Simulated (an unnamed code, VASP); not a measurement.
Ge: VASP beside the unnamed code

```
CELL_PARAMETERS angstrom
0.00000 2.78275 2.78275
2.78275 0.00000 2.78275
2.78275 2.78275 0.00000
ATOMIC_POSITIONS crystal
Ge 0.00000 0.00000 0.00000
Ge 0.25000 0.25000 0.25000
```

Change from the starting cell: strained cell.

Alike in both runs: functional LDA; k mesh 12 × 12 × 12; occupations gaussian, width 0.1 eV; no spin polarisation.

The unnamed code relaxed the structure, and its values are those at the end. VASP's run is a single point on that final structure, the one shown.

|  | VASP | unnamed code |
| --- | --- | --- |
| version | VASP 6.6.1 | unnamed code |
| potentials or method | VASP PAW LDA potentials, release 64 (Ge_d) | scalar-relativistic, plane waves, PAW |
| plane-wave cutoff (eV) | 520 | 420 |
| valence electrons in the cell | 28 | 28 |

```tsv
	VASP	unnamed code	unnamed code less VASP
gap on the k mesh at the Fermi level (eV)	0.22	0.20	-0.022
least direct gap on the mesh (eV)	0.31	0.26	-0.048
pressure (GPa)	2.5	2.3	-0.15
```

LDA's correlation is that of Perdew and Zunger in VASP and of Perdew and Wang (1992) in the unnamed code. The unnamed code's warnings: stress scf threshold loose.

Cost of the runs:

|  | VASP | unnamed code |
| --- | --- | --- |
| wall time | not given | 0.9 s |
| run on | 1 core | 4 threads |
| processor | Intel Xeon Platinum 8375C (Ice Lake) | Intel Xeon 6975P-C (Granite Rapids) |
| launch command | `mpirun -np 1 vasp_std > vasp.out` | `dft run input.yaml --threads 4 --pin off --max-ram 8192MiB --backend cpu --events-out ev --progress --plain --runs-dir out` |

Each run was timed once on a host shared with other jobs, which can slow it. The unnamed code's time covers its whole relaxation. The unnamed code was a development build.
